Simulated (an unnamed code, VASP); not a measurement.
Two plane-wave programs on GaAs

```
CELL_PARAMETERS angstrom
3.99010 0.00000 0.00000
0.00000 6.57017 0.00000
0.00000 0.00000 35.88507
ATOMIC_POSITIONS crystal
Ga 0.50000 0.94606 0.21055
Ga 0.00000 0.52067 0.22532
Ga 0.00000 0.00045 0.29216
Ga 0.50000 0.50285 0.32346
Ga 0.50000 0.00178 0.38808
Ga 0.00000 0.50280 0.41978
Ga 0.00000 0.00287 0.48408
Ga 0.50000 0.50287 0.51592
Ga 0.50000 0.00279 0.58022
Ga 0.00000 0.50178 0.61192
Ga 0.00000 0.00284 0.67655
Ga 0.50000 0.50044 0.70783
Ga 0.50000 0.02065 0.77468
Ga 0.00000 0.44604 0.78944
As 0.50000 0.60716 0.18825
As 0.00000 0.13606 0.22739
As 0.00000 0.62582 0.29133
As 0.50000 0.12806 0.32385
As 0.50000 0.62851 0.38772
As 0.00000 0.12883 0.41993
As 0.00000 0.62913 0.48390
As 0.50000 0.12913 0.51610
As 0.50000 0.62882 0.58007
As 0.00000 0.12851 0.61228
As 0.00000 0.62806 0.67615
As 0.50000 0.12581 0.70867
As 0.50000 0.63605 0.77260
As 0.00000 0.10715 0.81175
```

Alike in both runs: functional PBEsol; k mesh 5 × 3 × 1; occupations gaussian, width 0.03 eV; no spin polarisation.

The unnamed code relaxed the structure, and its values are those at the end. VASP's run is a single point on that final structure, the one shown.

```csv
,VASP,unnamed code
version,VASP 6.6.1,unnamed code
potentials or method,"VASP PAW PBE potentials, release 64 (Ga_d, As), cutoff 400 eV","scalar-relativistic, plane waves, PAW"
valence electrons in the cell,252,392
```

```csv
,VASP,unnamed code,unnamed code less VASP
gap on the k mesh at the Fermi level (eV),0.66,0.65,-0.004
least direct gap on the mesh (eV),0.66,0.65,-0.004
rms of the force components (eV/Å),0.021,0.023,+0.0017
```

VASP's potentials were made for PBE, not for PBEsol, and the unnamed code warns of the same on its side. VASP's potentials hold 252 valence electrons a cell and the unnamed code's 392, so a difference there can come from the potentials and not from the codes. The unnamed code's warnings: vacuum density over bound.

Run times:

|  | unnamed code | VASP |
| --- | --- | --- |
| wall time | 190 s | not given |
| run on | 4 threads | 1 core |
| processor | Intel Xeon Platinum 8488C (Sapphire Rapids) | Intel Xeon 8259CL |
| launch command | `dft run input.yaml --threads 4 --pin off --max-ram 11264MiB --backend cpu --events-out ev --progress --plain --runs-dir out` | `mpirun -np 1 vasp_std > vasp.out` |

Each time is that of a single run on a shared host, so it is rough. The unnamed code's time covers its whole relaxation, of 6 steps. The unnamed code was a development build. These times show the scale of the cost.
